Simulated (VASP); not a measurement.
Write the native input for VASP 6.6.1 that does the following.

| Quantity | Value |
| --- | --- |
| Task | relaxation of cell and atoms |
| Functional | PBE |
| Potentials or basis | VASP PAW PBE potentials, release 64 (Mg, Sc_sv, S) |
| Cutoff | 600 eV |
| k mesh | 12 × 12 × 10 |
| Occupations | gaussian, width 0.1 eV |
| Spin | no spin polarisation |
| Dipole correction | no |
| Further INCAR settings | ALGO = Normal; EDIFF = 1e-07; IBRION = 2; EDIFFG = -0.01; NSW = 100; ISIF = 3 |

The structure of Mg2ScS3 lies in POSCAR:

```
Mg2ScS3
1.0
    5.6496667946      0.0000000000      0.0000000000
   -2.8248333972      4.8927549671      0.0000000000
    0.0000000000      0.0000000000      4.3352638730
Mg Sc S
2 1 3
Direct
    0.3333333333      0.6666666667      0.0000000000
    0.6666666667      0.3333333333      0.0000000000
    0.0000000000      0.0000000000      0.0000000000
    0.5000000000      0.0000000000      0.5000000000
    0.5000000000      0.5000000000      0.5000000000
    0.0000000000      0.5000000000      0.5000000000
```

These files were run (other wordings do the same):

INCAR

```
SYSTEM = Mg2ScS3
PREC = Accurate ; ENCUT = 600
EDIFF = 1E-7 ; ISMEAR = 0
SIGMA = 0.1 ; LREAL = .False.
LASPH = .True. ; NELM = 120
ALGO = Normal ; ISIF = 3
LWAVE = .False. ; LCHARG = .False.
GGA = PE ; IBRION = 2
NSW = 100 ; EDIFFG = -0.01
GGA_COMPAT = .False. ; NELMIN = 4
```

KPOINTS

```
Automatic mesh
0
Gamma
  12 12 10
  0 0 0
```

Potentials or basis: VASP PAW PBE potentials, release 64 (Mg, Sc_sv, S).

The run is started by

```console
$ cat potpaw_PBE.64/Mg/POTCAR potpaw_PBE.64/Sc_sv/POTCAR potpaw_PBE.64/S/POTCAR > POTCAR
$ mpirun -np 1 vasp_std > vasp.out
```

It gave:

- Relaxed volume: 21.15 Å³/atom
- Relaxed cell: a = 6.621 Å, b = 6.621 Å, c = 3.342 Å, α = 90.00°, β = 90.00°, γ = 120.00°
- Space group after relaxing (to 0.1 Å): P6/mmm (No. 191)
- Pressure after relaxing: 0.0 GPa
- Band gap on the k mesh: zero (an odd number of electrons rules out a gap without spin polarisation)

Caveat: a cell axis changed by over 15 % at a fixed basis, so the end point is rough.

Run time: 81 min on 1 thread of AMD EPYC 9R14 (Zen 4), with other jobs on the host, peak memory 0.54 GiB.
